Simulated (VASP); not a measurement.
Set up this calculation in VASP 6.6.1, as the native input.

```yaml
Task: single point
Functional: PBE
Potentials_or_basis: VASP PAW PBE potentials, release 64 (Sm_3, In_d, O), 4f in core
Cutoff: 600 eV
k_mesh: 14 × 12 × 10
Occupations: gaussian, width 0.1 eV
Spin: no spin polarisation
Dipole_correction: no
Further_INCAR_settings: ALGO = Normal; EDIFF = 1e-06; NBANDS = 22
```

The structure of SmInO lies in POSCAR:

```
SmInO
1.0
    3.5591635011      0.0000000000      0.0000000000
    0.0000000000      4.2400830631      0.0000000000
    0.0000000000      0.0000000000      5.3395996189
Sm In O
1 1 1
Direct
    0.0000000000      0.0000000000      0.0000000000
    0.5000000000      0.0000000000      0.5000000000
    0.5000000000      0.5000000000      0.5000000000
```

The cell was generated, and may not be a known phase.

The input as run:

INCAR

```
PREC = Accurate ; ENCUT = 600
EDIFF = 1E-6 ; ISMEAR = 0
SIGMA = 0.1 ; LREAL = F
LASPH = T ; NELM = 200
ALGO = Normal ; ISIF = 2
LWAVE = F ; LCHARG = F
GGA = PE ; NBANDS = 22
GGA_COMPAT = F ; LMAXMIX = 6
```

KPOINTS

```
Automatic mesh
0
Gamma
  14 12 10
```

Potentials or basis: VASP PAW PBE potentials, release 64 (Sm_3, In_d, O), 4f in core.

The run is started by

```bash
$ cat potpaw_PBE.64/Sm_3/POTCAR potpaw_PBE.64/In_d/POTCAR potpaw_PBE.64/O/POTCAR > POTCAR
$ mpirun -np 1 vasp_std > vasp.out
```

It gave:

```yaml
Pressure: 0.2 GPa
Band_gap_on_the_k_mesh: zero (bands 15 and 16 overlap by 1.38 eV)
```

Caveat: spin-orbit coupling is left out, which moves the levels of the heavy elements; the 4f electrons are frozen in the core, so they carry no moment and show no levels; the run has no spin polarisation.

Wall time 5.3 min on 1 thread of Intel(R) Xeon(R) 6975P-C (Granite Rapids), with other jobs on the host, peak memory 0.83 GiB.
